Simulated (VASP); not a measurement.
Here is a VASP 6.6.1 calculation.

File INCAR:

```
SYSTEM = Ni3Ge
PREC = Accurate
ENCUT = 520
EDIFF = 1E-7
ISMEAR = 0
SIGMA = 0.1
LREAL = .FALSE.
LASPH = .TRUE.
NELM = 100
ALGO = Fast
ISIF = 2
LWAVE = .FALSE.
LCHARG = .FALSE.
GGA = PS
NBANDS = 30
```

File KPOINTS:

```
regular mesh
0
G
  6 6 6
  0 0 0
```

File POSCAR:

```
Ni3Ge
1.0
    3.4921308755      0.0330371922      0.0133476459
    0.0330371922      3.5189143404     -0.0344976617
    0.0133476459     -0.0344976617      3.5199447481
Ni Ge
3 1
Direct
    0.4739496166      0.0232595574      0.5124385135
   -0.0224428142      0.4625648026      0.4958186937
    0.4663278887      0.5002115001     -0.0363427871
   -0.0032233850      0.0275891387     -0.0046931609
```

Potentials or basis: VASP PAW PBE potentials, release 64 (Ni, Ge_d).

Command:

```bash
$ cat potpaw_PBE.64/Ni/POTCAR potpaw_PBE.64/Ge_d/POTCAR > POTCAR
$ mpirun -np 1 vasp_std > vasp.out
```

Task: Estimate the band gap on the k mesh.

Result: Zero (band 22 reaches 10.46 eV, above the bottom of band 23 at 10.24 eV).

Task: Estimate the pressure.

Result: 9.6 GPa.

Task: Estimate the largest force.

Result: 2.469 eV/Å.

Forces in eV/Å, atoms in the order of the input:
```
Ni   0.628 -1.988 -1.323
Ni  -0.518  2.207 -0.602
Ni   0.607  1.138  1.656
Ge  -0.717 -1.356  0.269
```

Caveat: the PAW data sets were made with another functional, which shifts forces and pressure a little. Spin polarisation is off, so any magnetic state and its effect on volume and gap are missing.

Run time: the PBEsol single point behind this (4 atoms in its input) needed 4.4 min on one MPI rank of Intel Xeon Platinum 8175M (Skylake/Cascade Lake). The host was shared, so the time is rough.
